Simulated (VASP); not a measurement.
# CdHg3Se4 (P-43m) in VASP: single point with HSE06

Aim: the single point of CdHg3Se4 with HSE06.

Program: VASP 6.6.1. These are calculated values, not measurements. Logs are shortened: lines on timing, memory, paths and dates and some standing lists are left out, and cuts for length are marked.

## 1. The cell of the first run

Symmetry: P-43m, No. 215, cubic system. The conventional cell has a = 6.172 Å, b = 6.172 Å, c = 6.172 Å, α = 90.00°, β = 90.00°, γ = 90.00°. Within 3.5 Å of Cd (site symmetry -43m) lie 4 Se at 2.66 Å. Within 3.5 Å of Se (site symmetry 3m) lie 1 Cd at 2.66 Å and 3 Hg at 2.68 Å. Within 3.5 Å of Hg (site symmetry -42m) lie 4 Se at 2.68 Å.

## 2. Single point, HSE06

File POSCAR:

```
CdHg3Se4
1.0
    6.1720632302      0.0000000000      0.0000000000
    0.0000000000      6.1720632302      0.0000000000
    0.0000000000      0.0000000000      6.1720632302
Cd Se Hg
1 4 3
Direct
    0.0000000000      0.0000000000      0.0000000000
    0.2487624255      0.2487624255      0.2487624255
    0.7512375745      0.7512375745      0.2487624255
    0.7512375745      0.2487624255      0.7512375745
    0.2487624255      0.7512375745      0.7512375745
    0.5000000000      0.5000000000      0.0000000000
    0.5000000000      0.0000000000      0.5000000000
    0.0000000000      0.5000000000      0.5000000000
```

File INCAR.step1:

```
PREC = Accurate
ENCUT = 520
EDIFF = 1E-5
ISMEAR = -1
SIGMA = 0.02
LREAL = F
LASPH = T
NELM = 60
ALGO = Normal
ISIF = 2
LWAVE = T
NBANDS = 46
GGA = PE
```

File INCAR.step2:

```
PREC = Accurate
ENCUT = 520
EDIFF = 1E-6
ISMEAR = -1
SIGMA = 0.02
LREAL = F
LASPH = T
NELM = 60
ALGO = Normal
ISIF = 2
LWAVE = F
LCHARG = T
GGA = PE
LHFCALC = T
HFSCREEN = 0.2079
PRECFOCK = Fast
LELF = T
LVHAR = T
NBANDS = 46
ISTART = 1
```

File KPOINTS:

```
Automatic mesh
0
Gamma
  2 2 2
```

Potentials or basis: VASP PAW PBE potentials, release 64 (Cd, Se, Hg).

On the command line:

```console
$ cat potpaw_PBE.64/Cd/POTCAR potpaw_PBE.64/Se/POTCAR potpaw_PBE.64/Hg/POTCAR > POTCAR
$ cp INCAR.step1 INCAR
$ mpirun -np 1 vasp_std > vasp.out
$ cp INCAR.step2 INCAR
$ mpirun -np 1 vasp_std > vasp.out
```

OUTCAR:

```text
PREC = Accurate
   ENCUT = 520
   EDIFF = 1E-6
   ISMEAR = -1
   LREAL = F
   LASPH = T
   NELM = 60
   ISIF = 2
   GGA = PE
   LHFCALC = T
   HFSCREEN = 0.2079
   PRECFOCK = Fast
   ISTART = 1

 ion  position               nearest neighbor table
   1  0.000  0.000  0.000-   2 2.66   3 2.66   4 2.66   5 2.66
   2  0.249  0.249  0.249-   1 2.66   6 2.68   7 2.68   8 2.68
   3  0.751  0.751  0.249-   1 2.66   6 2.68   7 2.68   8 2.68
   4  0.751  0.249  0.751-   1 2.66   6 2.68   7 2.68   8 2.68
   5  0.249  0.751  0.751-   1 2.66   6 2.68   7 2.68   8 2.68
   6  0.500  0.500  0.000-   2 2.68   3 2.68   4 2.68   5 2.68
   7  0.500  0.000  0.500-   2 2.68   3 2.68   4 2.68   5 2.68
   8  0.000  0.500  0.500-   2 2.68   3 2.68   4 2.68   5 2.68

  LATTYP: Found a simple cubic cell.
 ALAT       =     6.1720632302

  Lattice vectors:

 A1 = (   6.1720632302,   0.0000000000,   0.0000000000)
 A2 = (   0.0000000000,   6.1720632302,   0.0000000000)
 A3 = (   0.0000000000,   0.0000000000,   6.1720632302)

Analysis of symmetry for initial positions (statically):
=====================================================================
 Subroutine PRICEL returns:
 Original cell was already a primitive cell.

 Routine SETGRP: Setting up the symmetry group for a
 simple cubic supercell.

 Subroutine GETGRP returns: Found 24 space group operations
 (whereof 24 operations were pure point group operations)
 out of a pool of 48 trial point group operations.

The static configuration has the point symmetry T_d .

Analysis of symmetry for dynamics (positions and initial velocities):
=====================================================================
 Subroutine PRICEL returns:
 Original cell was already a primitive cell.

 Routine SETGRP: Setting up the symmetry group for a
 simple cubic supercell.

 Subroutine GETGRP returns: Found 24 space group operations
 (whereof 24 operations were pure point group operations)
 out of a pool of 48 trial point group operations.

The dynamic configuration has the point symmetry T_d .

 Subroutine INISYM returns: Found 24 space group operations
 (whereof 24 operations are pure point group operations),
 and found     1 'primitive' translations

----------------------------------------------------------------------------------------

                                     Primitive cell

  volume of cell :     235.1208

  direct lattice vectors                    reciprocal lattice vectors
     6.172063230  0.000000000  0.000000000     0.162020375  0.000000000  0.000000000
     0.000000000  6.172063230  0.000000000     0.000000000  0.162020375  0.000000000
     0.000000000  0.000000000  6.172063230     0.000000000  0.000000000  0.162020375

  length of vectors
     6.172063230  6.172063230  6.172063230     0.162020375  0.162020375  0.162020375

  position of ions in fractional coordinates (direct lattice)
     0.000000000  0.000000000  0.000000000
     0.248762425  0.248762425  0.248762425
     0.751237575  0.751237575  0.248762425
     0.751237575  0.248762425  0.751237575
     0.248762425  0.751237575  0.751237575
     0.500000000  0.500000000  0.000000000
     0.500000000  0.000000000  0.500000000
     0.000000000  0.500000000  0.500000000

  ion indices of the primitive-cell ions
   primitive index   ion index
                 1           1
                 2           2
                 3           3
                 4           4
                 5           5
                 6           6
                 7           7
                 8           8

----------------------------------------------------------------------------------------

 KPOINTS: Automatic mesh

Automatic generation of k-mesh.
 Grid dimensions read from file:
 generate k-points for:    2    2    2

 Generating k-lattice:

  Cartesian coordinates                     Fractional coordinates (reciprocal lattice)
     0.081010188  0.000000000  0.000000000     0.500000000  0.000000000  0.000000000
     0.000000000  0.081010188  0.000000000     0.000000000  0.500000000  0.000000000
     0.000000000  0.000000000  0.081010188     0.000000000  0.000000000  0.500000000

  Length of vectors
     0.081010188  0.081010188  0.081010188

  Shift w.r.t. Gamma in fractional coordinates (k-lattice)
     0.000000000  0.000000000  0.000000000

 Subroutine IBZKPT returns following result:
 ===========================================

 Found      4 irreducible k-points:

 Following reciprocal coordinates:
            Coordinates               Weight
  0.000000  0.000000  0.000000      1.000000
  0.500000  0.000000  0.000000      3.000000
  0.500000  0.500000  0.000000      3.000000
  0.500000  0.500000  0.500000      1.000000
   k-points           NKPTS =      4   k-points in BZ     NKDIM =      8   number of bands    NBANDS=     46
   number of dos      NEDOS =    301   number of ions     NIONS =      8
   total plane-waves  NPLWV = 110592
   dimension x,y,z NGX =    48 NGY =   48 NGZ =   48
   dimension x,y,z NGXF=    96 NGYF=   96 NGZF=   96
   ions per type =               1   4   3
   NGX,Y,Z   is equivalent  to a cutoff of  12.93, 12.93, 12.93 a.u.
   NGXF,Y,Z  is equivalent  to a cutoff of  25.86, 25.86, 25.86 a.u.
 SYSTEM =  unknown system
   PREC   = accura    normal or accurate (medium, high low for compatibility)
   ISTART =      1    job   : 0-new  1-cont  2-samecut
   ICHARG =      0    charge: 1-file 2-atom 10-const
   ISPIN  =      1    spin polarized calculation?
   LNONCOLLINEAR =      F non collinear calculations
   LSORBIT =      F    spin-orbit coupling
   LASPH  =      T    aspherical Exc in radial PAW
   ENCUT  =  520.0 eV  38.22 Ry    6.18 a.u.  11.48 11.48 11.48*2*pi/ulx,y,z
   NELM   =     60;   NELMIN=  2; NELMDL=  0     # of ELM steps
   EDIFF  = 0.1E-05   stopping-criterion for ELM
   LREAL  =      F    real-space projection
   EDIFFG = 0.1E-04   stopping-criterion for IOM
   NSW    =      0    number of steps for IOM
   IBRION =     -1    ionic relax: 0-MD 1-quasi-New 2-CG
   NFREE  =      0    steps in history (QN), initial steepest desc. (CG)
   ISIF   =      2    stress and relaxation
   ISYM   =      3    0-nonsym 1-usesym 2-fastsym
   POTIM  = 0.5000    time-step for ionic-motion
   TEBEG  =    0.0;   TEEND  =   0.0 temperature during run
   PSTRESS=    0.0 pullay stress
   NELECT =      72.0000    total number of electrons
   NUPDOWN=      -1.0000    fix difference up-down
   EMIN   =  10.00;   EMAX   =-10.00  energy-range for DOS
   EFERMI =   0.00;   METHOD = LEGACY
   ISMEAR =    -1;   SIGMA  =   0.02  broadening in eV -4-tet -1-fermi 0-gaus
   EFERMI_NEDOS =   21; number of points for ismear=-14 and -15
   IALGO  =     38    algorithm
   IMIX   =      1    mixing-type and parameters
     AMIX     =   0.40;   BMIX     =  1.00
     AMIX_MAG =   1.60;   BMIX_MAG =  1.00
  volume/ion in A,a.u.               =      29.39       198.33
  Fermi-wavevector in a.u.,A,eV,Ry     =   1.103457  2.085231 16.566681  1.217617
  Thomas-Fermi vector in A             =   2.239915
   LORBIT       =      0    0 simple, 1 ext, 2 COOP (PROOUT), +10 PAW based schemes
   GGA     = PE    functional components
   LHFCALC =     T    Hartree Fock is set to
   PRECFOCK=fast      Normal, Fast or Accurate (Low or Medium for compatibility)
   ENCUT4O =  -1.0   cutoff for four orbital integrals eV
   NKREDX  =     1    reduce k-point grid by
   NKREDY  =     1    reduce k-point grid by
   NKREDZ  =     1    reduce k-point grid by
   AEXX    =    0.2500 exact exchange contribution
   HFSCREEN=    0.2079 screening length (either q_TF or 0.3 A-1)
   HFSCREENC=   0.2079 screening length for correlation (either q_TF or 0.3 A-1)
   ENCUTFOCK=  -1.0 apply spherical cutoff to Coloumb kernel
   IVDW    =     0    specifies the selected vdW correction
   LEPSILON=     F    determine dielectric tensor
   LRPA    =     F    only Hartree local field effects (RPA)
 non-spin polarized calculation
  energy-cutoff  :      520.00
  volume of cell :      235.12
 maximum number of plane-waves:      6382
 NGX is ok and might be reduce to    48
  NGX = 24; NGY = 24; NGZ = 24

 number of electron      71.9999986 magnetization

 Free energy of the ion-electron system (eV)
  ---------------------------------------------------
  ext. energy  EPLUGINS =         0.00000000
  ---------------------------------------------------
  free energy    TOTEN  =       -22.42772223 eV

  energy without entropy =      -22.42742591  energy(sigma->0) =      -22.42757407

 E-fermi :   0.7412     XC(G=0):  -7.3180

 val. band max:        0.6099093039   @ k =   0.0000   0.0000   0.0000
 cond. band min:       0.8504459459   @ k =   0.0000   0.0000   0.0000
 fundamental gap:      0.2405366420
 Fermi energy:         0.7411917434

 k-point     1 :       0.0000    0.0000    0.0000
  band No.  band energies     occupation
      1     -13.4634      2.00000
      2     -12.8630      2.00000
      3     -12.8630      2.00000
      4     -12.8630      2.00000
      5      -8.5929      2.00000
      6      -8.5929      2.00000
[... 38 lines left out ...]
     45       7.2058      0.00000
     46       7.2058      0.00000

 k-point     2 :       0.5000    0.0000    0.0000
  band No.  band energies     occupation
      1     -13.1865      2.00000
      2     -13.1501      2.00000
      3     -12.8645      2.00000
      4     -12.8645      2.00000
      5      -8.6271      2.00000
      6      -8.5923      2.00000
[... 38 lines left out ...]
     45       7.7850      0.00000
     46       7.7850      0.00000

 k-point     3 :       0.5000    0.5000    0.0000
  band No.  band energies     occupation
      1     -13.0269      2.00000
      2     -13.0269      2.00000
      3     -13.0236      2.00000
      4     -12.9847      2.00000
      5      -8.6082      2.00000
      6      -8.6082      2.00000
[... 38 lines left out ...]
     45       7.4485      0.00000
     46       7.5376      0.00000

 k-point     4 :       0.5000    0.5000    0.5000
  band No.  band energies     occupation
      1     -13.0226      2.00000
      2     -13.0226      2.00000
      3     -13.0226      2.00000
      4     -12.9786      2.00000
      5      -8.5938      2.00000
      6      -8.5938      2.00000
[... 38 lines left out ...]
     45       7.8883      0.00000
     46       7.9646      0.00000

------------------------ aborting loop because EDIFF is reached ----------------------------------------

  FORCE on cell =-STRESS in cart. coord.  units (eV):
  Direction    XX          YY          ZZ          XY          YZ          ZX
  --------------------------------------------------------------------------------------
  -------------------------------------------------------------------------------------
  Total        0.3147759      0.3147759      0.3147759      0.0000000      0.0000000     -0.0000000
  in kB        2.1449685      2.1449685      2.1449685      0.0000000      0.0000000     -0.0000000
  external PRESSURE =       2.1449685 kB  Pullay stress =       0.0000000 kB

 VOLUME and BASIS-vectors are now :
 -----------------------------------------------------------------------------
  energy-cutoff  :      520.00
  volume of cell :      235.12
      direct lattice vectors                 reciprocal lattice vectors
     6.172063230  0.000000000  0.000000000     0.162020375  0.000000000  0.000000000
     0.000000000  6.172063230  0.000000000     0.000000000  0.162020375  0.000000000
     0.000000000  0.000000000  6.172063230     0.000000000  0.000000000  0.162020375

 POSITION                                       TOTAL-FORCE (eV/Angst)
 -----------------------------------------------------------------------------------
      0.00000      0.00000      0.00000        -0.000000     -0.000000     -0.000000
      1.53538      1.53538      1.53538         0.020665      0.020665      0.020665
      4.63669      4.63669      1.53538        -0.020665     -0.020665      0.020665
      4.63669      1.53538      4.63669        -0.020665      0.020665     -0.020665
      1.53538      4.63669      4.63669         0.020665     -0.020665     -0.020665
      3.08603      3.08603      0.00000        -0.000000     -0.000000     -0.000000
      3.08603      0.00000      3.08603        -0.000000     -0.000000     -0.000000
      0.00000      3.08603      3.08603        -0.000000     -0.000000     -0.000000
 -----------------------------------------------------------------------------------
    total drift:                                0.000029     -0.000110      0.000025

  FREE ENERGIE OF THE ION-ELECTRON SYSTEM (eV)
  ---------------------------------------------------
  free  energy   TOTEN  =       -22.4277222262 eV

  energy  without entropy=      -22.4274259106  energy(sigma->0) =      -22.42757407
```

Run time: 11 min. Hardware: 1 thread of Intel Xeon 8259CL, shared host; peak memory 0.47 GiB.

What came out:

| Item | Value |
| --- | --- |
| Free energy | -22.4277 eV |
| Pressure | 0.2 GPa |
| Largest force | 0.036 eV/Å |
| Band gap on the k mesh | 0.24 eV |

Forces on the atoms (eV/Å):
```
Cd   0.000  0.000  0.000
Se   0.021  0.021  0.021
Se  -0.021 -0.021  0.021
Se  -0.021  0.021 -0.021
Se   0.021 -0.021 -0.021
Hg   0.000  0.000  0.000
Hg   0.000  0.000  0.000
Hg   0.000  0.000  0.000
```

Caveat: the k points lie up to 0.51 Å⁻¹ apart; the PAW data sets were made with another functional, which shifts forces and pressure a little; spin-orbit coupling is left out, which moves the levels of the heavy elements.
